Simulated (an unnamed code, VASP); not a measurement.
# Cu: VASP beside the unnamed code

Contents of INCAR:

```
ALGO = Fast
EDIFF = 1E-6
ENCUT = 520
ISIF = 2
ISMEAR = 0
LASPH = True
LCHARG = False
LREAL = False
LWAVE = False
NBANDS = 18
NELM = 100
PREC = Accurate
SIGMA = 0.15
```

File KPOINTS:

```
k-points
0
Gamma
  20 20 12
```

POSCAR

```
Cu
1.0
   -1.4273957350      1.4273957350      1.3410790631
    1.4273957350     -1.4273957350      1.3410790631
    2.8547914700      2.8547914700      0.0000000000
Cu
2
Direct
   -0.0022934790     -0.1058284088      0.0000000000
    0.5022934790      0.6058284088      0.5000000000
```

Input for the unnamed code:

```yaml
crystal:
  lattice:
    - [-1.427395735, 1.427395735, 1.3410790631]
    - [1.427395735, -1.427395735, 1.3410790631]
    - [2.85479147, 2.85479147, 0.0]
  atoms:
    - { symbol: Cu, position: [-0.002293479, -0.1058284088, 0.0] }
    - { symbol: Cu, position: [0.502293479, 0.6058284088, 0.5] }
basis:
  ecutwfc: 520.0
kpoints:
  mp_grid: { grid: [20, 20, 12] }
hamiltonian:
  xc: lda
  pseudopotentials: { kind: paw, paw: { folder: soft_1 } }
scf:
  occupations: { method: gaussian, width: 0.15 }
output:
  forces: true
  stress: true
  eigenvalues: true
  write_density: true
  write_potential: true
  elf: true
  volumetric_format: npy
```

Change from the starting cell: mode 1 frozen in at -0.209 Å and mode 5 at -0.145 Å (largest displacements).

Alike in both runs: task single point; functional LDA; k mesh 20 × 20 × 12; occupations gaussian, width 0.15 eV; no spin polarisation.

```csv
,VASP,unnamed code
version,VASP 6.6.1,unnamed code
potentials or method,"VASP PAW LDA potentials, release 64 (Cu)","scalar-relativistic, plane waves, PAW"
plane-wave cutoff (eV),520,520
valence electrons in the cell,22,38
```

The unnamed code gave:

- gap on the k mesh at the Fermi level (eV): none
- pressure (GPa): 2.5
- traceless stress, the component that is largest in VASP (GPa): -5.21
- rms of the force components (eV/Å): 0.447

Question: Which values does VASP return?

Answer: gap on the k mesh at the Fermi level (eV): none; pressure (GPa): 4.5; traceless stress, the component that is largest in VASP (GPa): -5.22; rms of the force components (eV/Å): 0.448.

The unnamed code warns that its potentials were made for another functional, while VASP's fit it. LDA's correlation is that of Perdew and Zunger in VASP and of Perdew and Wang (1992) in the unnamed code. Atom by atom the forces differ by 0.002 eV/Å (rms over components). A gap of «none» marks a metal or a gap that the smearing closes. VASP's potentials hold 22 valence electrons a cell and the unnamed code's 38, so a difference there can come from the potentials and not from the codes.

Run times:

|  | VASP | unnamed code |
| --- | --- | --- |
| wall time | not given | 41 s |
| run on | 1 core | 2 threads |
| processor | AMD EPYC 9R45 (Zen 5) | Arm Neoverse V1 |
| launch command | `mpirun -np 1 vasp_std > vasp.out` | `dft run input.yaml --threads 2 --pin off --max-ram 4096MiB --backend cpu --events-out ev --progress --plain --runs-dir out` |

Each run was timed once on a shared host, so it is rough. A time includes anything else that the run computed. The unnamed code was a development build. These times show the scale of the cost.
